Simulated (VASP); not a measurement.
# PtSe2 in VASP: single point with PBE

Aim: the single point of PtSe2 with PBE.

Everything below comes from runs of VASP 6.6.1. Logs are shortened: lines on timing, memory, paths and dates and some standing lists are left out, and cuts for length are marked.

## Step 1: The cell of the first run

The cell holds a slab with vacuum, 3 atoms: a = 3.700 Å, b = 3.700 Å, c = 24.100 Å, α = 90.00°, β = 90.00°, γ = 120.00°.

## Step 2: Single point, PBE

The input, INCAR:

```
PREC     = Accurate       # precision mode
ENCUT    = 400            # plane-wave cutoff, eV
EDIFF    = 1E-6           # SCF threshold, eV
ISMEAR   = 0              # smearing method
SIGMA    = 0.04           # smearing width, eV
LREAL    = F              # projectors in reciprocal space
LASPH    = T              # aspherical terms in the spheres
NELM     = 120            # most SCF steps
ALGO     = Normal         # electronic algorithm
ISIF     = 2              # what is computed and relaxed
LWAVE    = F              # write WAVECAR
LCHARG   = F              # write CHGCAR
LDIPOL   = T            
IDIPOL   = 3            
DIPOL    = 0.5 0.5 0.645
GGA      = PE             # functional
NBANDS   = 18             # bands
GGA_COMPAT= F            
NELMDL   = -8
```

The input, KPOINTS:

```
regular mesh
0
Gamma
  12 12 1
```

The input, POSCAR:

```
PtSe2
1.0
    3.7001365492      0.0000000000      0.0000000000
   -1.8500682746      3.2044122491      0.0000000000
    0.0000000000      0.0000000000     24.1000000000
Se Pt
2 1
Direct
    0.0000000000      0.0000000000      0.5895460403
    0.3333333333      0.6666666667      0.7003249390
    0.6666666667      0.3333333333      0.6449282744
```

Potentials or basis: VASP PAW PBE potentials, release 64 (Se, Pt).

Started as:

```sh
> cat potpaw_PBE.64/Se/POTCAR potpaw_PBE.64/Pt/POTCAR > POTCAR
> mpirun -np 1 vasp_std > vasp.out
```

OUTCAR:

```text
PREC = Accurate
   ENCUT = 400
   EDIFF = 1E-6
   ISMEAR = 0
   LREAL = F
   LASPH = T
   NELM = 120
   ISIF = 2
   GGA = PE
   NELMDL = -8

 ion  position               nearest neighbor table
   1  0.000  0.000  0.590-   3 2.52   3 2.52   3 2.52
   2  0.333  0.667  0.700-   3 2.52   3 2.52   3 2.52
   3  0.667  0.333  0.645-   1 2.52   1 2.52   1 2.52   2 2.52   2 2.52   2 2.52

  LATTYP: Found a hexagonal cell.
 ALAT       =     3.7001365492
 C/A-ratio  =     6.5132731399

  Lattice vectors:

 A1 = (   3.7001365492,   0.0000000000,   0.0000000000)
 A2 = (  -1.8500682746,   3.2044122491,   0.0000000000)
 A3 = (   0.0000000000,   0.0000000000,  24.1000000000)

Analysis of symmetry for initial positions (statically):
=====================================================================
 Subroutine PRICEL returns:
 Original cell was already a primitive cell.

 Routine SETGRP: Setting up the symmetry group for a
 hexagonal supercell.

 Subroutine GETGRP returns: Found  6 space group operations
 (whereof  6 operations were pure point group operations)
 out of a pool of 24 trial point group operations.

The static configuration has the point symmetry C_3v.

Analysis of symmetry for dynamics (positions and initial velocities):
=====================================================================
 Subroutine PRICEL returns:
 Original cell was already a primitive cell.

 Routine SETGRP: Setting up the symmetry group for a
 hexagonal supercell.

 Subroutine GETGRP returns: Found  6 space group operations
 (whereof  6 operations were pure point group operations)
 out of a pool of 24 trial point group operations.

The dynamic configuration has the point symmetry C_3v.

 Subroutine INISYM returns: Found  6 space group operations
 (whereof  6 operations are pure point group operations),
 and found     1 'primitive' translations

----------------------------------------------------------------------------------------

                                     Primitive cell

  volume of cell :     285.7480

  direct lattice vectors                    reciprocal lattice vectors
     3.700136549  0.000000000  0.000000000     0.270260296  0.156034855  0.000000000
    -1.850068275  3.204412249  0.000000000     0.000000000  0.312069710  0.000000000
     0.000000000  0.000000000 24.100000000     0.000000000  0.000000000  0.041493776

  length of vectors
     3.700136549  3.700136549 24.100000000     0.312069710  0.312069710  0.041493776

  position of ions in fractional coordinates (direct lattice)
     0.000000000  0.000000000  0.589546040
     0.333333333  0.666666667  0.700324939
     0.666666667  0.333333333  0.644928274

  ion indices of the primitive-cell ions
   primitive index   ion index
                 1           1
                 2           2
                 3           3

----------------------------------------------------------------------------------------

 KPOINTS: regular mesh

Automatic generation of k-mesh.
 Grid dimensions read from file:
 generate k-points for:   12   12    1

 Generating k-lattice:

  Cartesian coordinates                     Fractional coordinates (reciprocal lattice)
     0.022521691  0.013002905  0.000000000     0.083333333 -0.000000000  0.000000000
     0.000000000  0.026005809  0.000000000     0.000000000  0.083333333  0.000000000
     0.000000000  0.000000000  0.041493776     0.000000000  0.000000000  1.000000000

  Length of vectors
     0.026005809  0.026005809  0.041493776

  Shift w.r.t. Gamma in fractional coordinates (k-lattice)
     0.000000000  0.000000000  0.000000000

 Subroutine IBZKPT returns following result:
 ===========================================

 Found     19 irreducible k-points:

 Following reciprocal coordinates:
            Coordinates               Weight
  0.000000  0.000000  0.000000      1.000000
  0.083333 -0.000000  0.000000      6.000000
  0.166667 -0.000000  0.000000      6.000000
  0.250000  0.000000  0.000000      6.000000
  0.333333 -0.000000  0.000000      6.000000
  0.416667 -0.000000  0.000000      6.000000
[... 11 lines left out ...]
  0.333333  0.250000  0.000000     12.000000
  0.333333  0.333333  0.000000      2.000000
   k-points           NKPTS =     19   k-points in BZ     NKDIM =     19   number of bands    NBANDS=     18
   number of dos      NEDOS =    301   number of ions     NIONS =      3
   total plane-waves  NPLWV =  92160
   dimension x,y,z NGX =    24 NGY =   24 NGZ =  160
   dimension x,y,z NGXF=    48 NGYF=   48 NGZF=  320
   ions per type =               2   1
   NGX,Y,Z   is equivalent  to a cutoff of  10.78, 10.78, 11.04 a.u.
   NGXF,Y,Z  is equivalent  to a cutoff of  21.57, 21.57, 22.07 a.u.
 SYSTEM =  unknown system
   PREC   = accura    normal or accurate (medium, high low for compatibility)
   ISTART =      0    job   : 0-new  1-cont  2-samecut
   ICHARG =      2    charge: 1-file 2-atom 10-const
   ISPIN  =      1    spin polarized calculation?
   LNONCOLLINEAR =      F non collinear calculations
   LSORBIT =      F    spin-orbit coupling
   LASPH  =      T    aspherical Exc in radial PAW
   ENCUT  =  400.0 eV  29.40 Ry    5.42 a.u.   6.03  6.03 39.30*2*pi/ulx,y,z
   NELM   =    120;   NELMIN=  2; NELMDL= -8     # of ELM steps
   EDIFF  = 0.1E-05   stopping-criterion for ELM
   LREAL  =      F    real-space projection
   EDIFFG = 0.1E-04   stopping-criterion for IOM
   NSW    =      0    number of steps for IOM
   IBRION =     -1    ionic relax: 0-MD 1-quasi-New 2-CG
   NFREE  =      0    steps in history (QN), initial steepest desc. (CG)
   ISIF   =      2    stress and relaxation
   ISYM   =      2    0-nonsym 1-usesym 2-fastsym
   POTIM  = 0.5000    time-step for ionic-motion
   TEBEG  =    0.0;   TEEND  =   0.0 temperature during run
   PSTRESS=    0.0 pullay stress
   NELECT =      22.0000    total number of electrons
   NUPDOWN=      -1.0000    fix difference up-down
   EMIN   =  10.00;   EMAX   =-10.00  energy-range for DOS
   EFERMI =   0.00;   METHOD = LEGACY
   ISMEAR =     0;   SIGMA  =   0.04  broadening in eV -4-tet -1-fermi 0-gaus
   EFERMI_NEDOS =   21; number of points for ismear=-14 and -15
   IALGO  =     38    algorithm
   IMIX   =      4    mixing-type and parameters
     AMIX     =   0.40;   BMIX     =  1.00
     AMIX_MAG =   1.60;   BMIX_MAG =  1.00
  volume/ion in A,a.u.               =      95.25       642.77
  Fermi-wavevector in a.u.,A,eV,Ry     =   0.696447  1.316094  6.599346  0.485038
  Thomas-Fermi vector in A             =   1.779500
   LORBIT       =      0    0 simple, 1 ext, 2 COOP (PROOUT), +10 PAW based schemes
   GGA     = PE    functional components
   LHFCALC =     F    Hartree Fock is set to
   AEXX    =    0.0000 exact exchange contribution
   IVDW    =     0    specifies the selected vdW correction
   LEPSILON=     F    determine dielectric tensor
   LRPA    =     F    only Hartree local field effects (RPA)
 non-spin polarized calculation
 Gauss-broadening in eV      SIGMA  =   0.04
  energy-cutoff  :      400.00
  volume of cell :      285.75
 maximum number of plane-waves:      5246
   NGX = 13   NGY = 13   NGZ = 79

 dipolmoment           0.000000      0.000000     -0.000031 electrons x Angstroem

 number of electron      21.9999997 magnetization

 dipolmoment           0.000000      0.000000      0.000002 electrons x Angstroem

 Free energy of the ion-electron system (eV)
  ---------------------------------------------------
  ext. energy  EPLUGINS =         0.00000000
  ---------------------------------------------------
  free energy    TOTEN  =       -14.28458240 eV

  energy without entropy =      -14.28458240  energy(sigma->0) =      -14.28458240

 E-fermi :  -3.0316     XC(G=0):  -2.8259

 val. band max:       -3.2630700279   @ k =   0.0833  -0.0000   0.0000
 cond. band min:      -1.9167187434   @ k =   0.2500   0.0000   0.0000
 fundamental gap:      1.3463512845
 Fermi energy:        -3.0316037188

 k-point     1 :       0.0000    0.0000    0.0000
  band No.  band energies     occupation
      1     -17.3135      2.00000
      2     -15.5839      2.00000
      3      -8.4487      2.00000
      4      -8.3421      2.00000
      5      -8.3421      2.00000
      6      -6.1556      2.00000
[... 10 lines left out ...]
     17       2.3902      0.00000
     18       3.0575      0.00000

 k-point     2 :       0.0833   -0.0000    0.0000
  band No.  band energies     occupation
      1     -17.2384      2.00000
      2     -15.5858      2.00000
      3      -8.3793      2.00000
      4      -8.3544      2.00000
      5      -8.2979      2.00000
      6      -6.2601      2.00000
[... 10 lines left out ...]
     17       2.7617      0.00000
     18       3.2045      0.00000

 k-point     3 :       0.1667   -0.0000    0.0000
  band No.  band energies     occupation
      1     -17.0226      2.00000
      2     -15.5922      2.00000
      3      -8.3958      2.00000
      4      -8.1818      2.00000
      5      -8.1500      2.00000
      6      -6.6467      2.00000
[... 10 lines left out ...]
     17       3.0722      0.00000
     18       3.4697      0.00000

 k-point     4 :       0.2500    0.0000    0.0000
  band No.  band energies     occupation
      1     -16.6973      2.00000
      2     -15.6042      2.00000
      3      -8.4079      2.00000
      4      -8.0466      2.00000
      5      -7.8942      2.00000
      6      -7.2303      2.00000
[... 10 lines left out ...]
     17       3.4069      0.00000
     18       3.9508      0.00000

 k-point     5 :       0.3333   -0.0000    0.0000
  band No.  band energies     occupation
      1     -16.3243      2.00000
      2     -15.6212      2.00000
      3      -8.6714      2.00000
      4      -7.9611      2.00000
      5      -7.8897      2.00000
      6      -7.1895      2.00000
[... 10 lines left out ...]
     17       3.8623      0.00000
     18       4.2018      0.00000

 k-point     6 :       0.4167   -0.0000    0.0000
  band No.  band energies     occupation
      1     -16.0040      2.00000
      2     -15.6417      2.00000
      3      -9.1863      2.00000
      4      -7.9403      2.00000
      5      -7.6196      2.00000
      6      -6.9740      2.00000
[... 202 lines left out ...]
 k-point    16 :       0.4167    0.1667    0.0000
  band No.  band energies     occupation
      1     -15.7707      2.00000
      2     -15.6578      2.00000
      3      -9.1261      2.00000
      4      -8.1090      2.00000
      5      -7.3303      2.00000
      6      -6.8782      2.00000
[... 10 lines left out ...]
     17       5.0332      0.00000
     18       5.2245      0.00000

 k-point    17 :       0.2500    0.2500    0.0000
  band No.  band energies     occupation
      1     -15.9014      2.00000
      2     -15.6386      2.00000
      3      -8.6957      2.00000
      4      -8.1231      2.00000
      5      -7.6865      2.00000
      6      -7.0311      2.00000
[... 10 lines left out ...]
     17       5.2242      0.00000
     18       5.3187      0.00000

 k-point    18 :       0.3333    0.2500    0.0000
  band No.  band energies     occupation
      1     -15.7205      2.00000
      2     -15.6512      2.00000
      3      -8.7977      2.00000
      4      -8.1616      2.00000
      5      -7.7814      2.00000
      6      -6.8727      2.00000
[... 10 lines left out ...]
     17       5.3654      0.00000
     18       5.8128      0.00000

 k-point    19 :       0.3333    0.3333    0.0000
  band No.  band energies     occupation
      1     -15.6550      2.00000
      2     -15.6542      2.00000
      3      -8.5512      2.00000
      4      -8.1829      2.00000
      5      -8.1824      2.00000
      6      -6.7613      2.00000
[... 10 lines left out ...]
     17       5.4937      0.00000
     18       5.7606      0.00000

------------------------ aborting loop because EDIFF is reached ----------------------------------------

 vacuum level on the upper side and lower side of the slab       (xc-potential included)        -0.007        -0.007

  FORCE on cell =-STRESS in cart. coord.  units (eV):
  Direction    XX          YY          ZZ          XY          YZ          ZX
  --------------------------------------------------------------------------------------
  -------------------------------------------------------------------------------------
  Total        0.8637959      0.8637959     -0.0281660      0.0000000     -0.0000000     -0.0000000
  in kB        4.8432685      4.8432685     -0.1579258      0.0000000     -0.0000000     -0.0000000
  external PRESSURE =       3.1762037 kB  Pullay stress =       0.0000000 kB

 VOLUME and BASIS-vectors are now :
 -----------------------------------------------------------------------------
  energy-cutoff  :      400.00
  volume of cell :      285.75
      direct lattice vectors                 reciprocal lattice vectors
     3.700136549  0.000000000  0.000000000     0.270260296  0.156034855  0.000000000
    -1.850068275  3.204412249  0.000000000     0.000000000  0.312069710  0.000000000
     0.000000000  0.000000000 24.100000000     0.000000000  0.000000000  0.041493776

 POSITION                                       TOTAL-FORCE (eV/Angst)
 -----------------------------------------------------------------------------------
      0.00000      0.00000     14.20806         0.000000     -0.000000     -0.001296
     -0.00000      2.13627     16.87783        -0.000000      0.000000     -0.001388
      1.85007      1.06814     15.54277        -0.000000      0.000000      0.002685
 -----------------------------------------------------------------------------------
    total drift:                                0.000000     -0.000000     -0.000189

  FREE ENERGIE OF THE ION-ELECTRON SYSTEM (eV)
  ---------------------------------------------------
  free  energy   TOTEN  =       -14.2845824029 eV

  energy  without entropy=      -14.2845824029  energy(sigma->0) =      -14.28458240

 vacuum level on the upper side and lower side of the slab         2.354         2.353
```

It took 1.7 min on 1 thread of Intel Xeon 8481C, shared host; peak memory 0.3 GiB.

Results:

| Item | Value |
| --- | --- |
| Free energy | -14.2846 eV |
| Band gap on the k mesh | 1.35 eV (least direct gap 1.67 eV) |

Forces in eV/Å, atoms in the order of the input:
```
Se   0.000  0.000 -0.001
Se   0.000  0.000 -0.001
Pt   0.000  0.000  0.003
```

Caveat: spin-orbit coupling is left out, which moves the levels of the heavy elements.
